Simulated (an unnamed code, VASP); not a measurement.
Ge2Sb2Te: VASP beside the unnamed code

```xyz
5
Lattice="-2.1116 2.1116 7.5593 2.1116 -2.1116 7.5593 2.1116 2.1116 -7.5593" Properties=species:S:1:pos:R:3 pbc="T T T"
Ge    0.0000    0.0000    8.9107
Ge    0.0000    0.0000    6.2080
Sb    2.1116    0.0000    3.7797
Sb    0.0000    2.1116    3.7797
Te    0.0000    0.0000    0.0000
```

Change from the starting cell: species swapped into the BaCu2As2 type (I4/mmm, No. 139).

Alike in both runs: functional PBE; k mesh 6 × 6 × 6; occupations gaussian, width 0.1 eV; no spin polarisation.

The unnamed code relaxed the structure, and its values are those at the end. VASP's run is a single point on that final structure, the one shown.

|  | VASP | unnamed code |
| --- | --- | --- |
| version | VASP 6.6.1 | unnamed code |
| potentials or method | VASP PAW PBE potentials, release 64 (Ge_d, Sb, Te) | scalar-relativistic, plane waves, PAW |
| plane-wave cutoff (eV) | 520 | 420 |
| valence electrons in the cell | 44 | 74 |

|  | VASP | unnamed code | unnamed code less VASP |
| --- | --- | --- | --- |
| gap on the k mesh at the Fermi level (eV) | none | none | - |
| pressure (GPa) | 0.0 | 0.0 | +0.02 |

A gap of «none» marks a metal or a gap that the smearing closes. VASP's potentials hold 44 valence electrons a cell and the unnamed code's 74, so a difference there can come from the potentials and not from the codes.

Spin-orbit coupling is off throughout.

Cost of the runs:

|  | VASP | unnamed code |
| --- | --- | --- |
| wall time | not given | 6.4 min |
| run on | 1 core | 1 thread |
| processor | AMD EPYC 7R43 (Zen 3) | AMD EPYC (Zen 3) |
| launch command | `mpirun -np 1 vasp_std > vasp.out` | `dft run input.yaml --threads 1 --pin off --max-ram 2560MiB --backend cpu --events-out ev --progress --plain --runs-dir out` |

Each time is that of a single run on a shared host, so it is rough. The unnamed code's time covers its whole relaxation, of 16 steps. The unnamed code was a development build. These times show the scale of the cost.
